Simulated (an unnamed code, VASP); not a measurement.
## Two plane-wave programs on Li2Se

```xyz
3
Lattice="0.0000 2.9935 2.9935 2.9935 0.0000 2.9935 2.9935 2.9935 0.0000" Properties=species:S:1:pos:R:3 pbc="T T T"
Se    0.0000    0.0000    0.0000
Li    1.4968    1.4968    1.4968
Li    4.4903    4.4903    4.4903
```

Alike in both runs: task single point; functional PBE; k mesh 8 × 8 × 8; occupations fermi-dirac, width 0.02 eV; no spin polarisation.

|  | VASP | unnamed code |
| --- | --- | --- |
| version | VASP 6.6.1 | unnamed code |
| potentials or method | VASP PAW PBE potentials, release 64 (Se, Li_sv) | plane waves, PAW |
| plane-wave cutoff (eV) | 750 | 420 |
| valence electrons in the cell | 12 | 22 |

```csv
,VASP,unnamed code,unnamed code less VASP
gap on the k mesh at the Fermi level (eV),2.97,2.97,+0.006
pressure (GPa),0.3,0.3,+0.07
```

With one functional, cell and mesh, what is left measures potentials, basis and numerics. VASP's potentials hold 12 valence electrons a cell and the unnamed code's 22, so a difference there can come from the potentials and not from the codes.

How long it took:

- unnamed code: 2.2 s of wall time on 2 threads of an Arm Neoverse N1, started by `dft run input.yaml --threads 2 --pin off --max-ram 2211MiB --backend cpu --events-out ev --progress --plain --runs-dir out`.

Each time is that of a single run on a host shared with other jobs, which can slow it. A run may also have computed things that aren't shown. The unnamed code was a development build. These times show the scale of the cost.
